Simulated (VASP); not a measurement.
## I2: single point with revPBE+D3(BJ)

System: I2, in a box.

```
I
1.0
    12.97971    0.00000    0.00000
     0.00000   13.47971    0.00000
     0.00000    0.00000   13.97971
I
2
Direct
  0.60124 0.54041 0.50996
  0.40802 0.47206 0.49004
```

```
Program             : VASP 6.6.1
Task                : single point
Functional          : revPBE
Dispersion          : D3(BJ)
Potentials or basis : VASP PAW PBE potentials, release 64 (I)
Cutoff              : 400 eV
k mesh              : 1 × 1 × 1
Occupations         : gaussian, width 0.005 eV
Spin                : no spin polarisation
```

* Largest force: 0.066 eV/Å
* Gap between the frontier levels: 1.84 eV
* Dispersion energy per atom: -0.050 eV

Forces in eV/Å, atoms in the order of the input:
```
I    0.061  0.023  0.007
I   -0.061 -0.023 -0.007
```

Levels at points of the mesh, in eV from the valence-band top:
| k point | band 5 | band 6 | band 7 | band 8 | band 9 | band 10 |
| --- | --- | --- | --- | --- | --- | --- |
| (0.00, 0.00, 0.00) | -1.57 | 0.00 | 0.00 | 1.84 | 5.52 | 6.46 |

Wall time 99 s on 1 thread of Intel Xeon 8481C, on a shared host, peak memory 1.2 GiB.

Caveat: the PAW data sets were made with another functional, which shifts forces and pressure a little; spin-orbit coupling is left out, which moves the levels of the heavy elements.
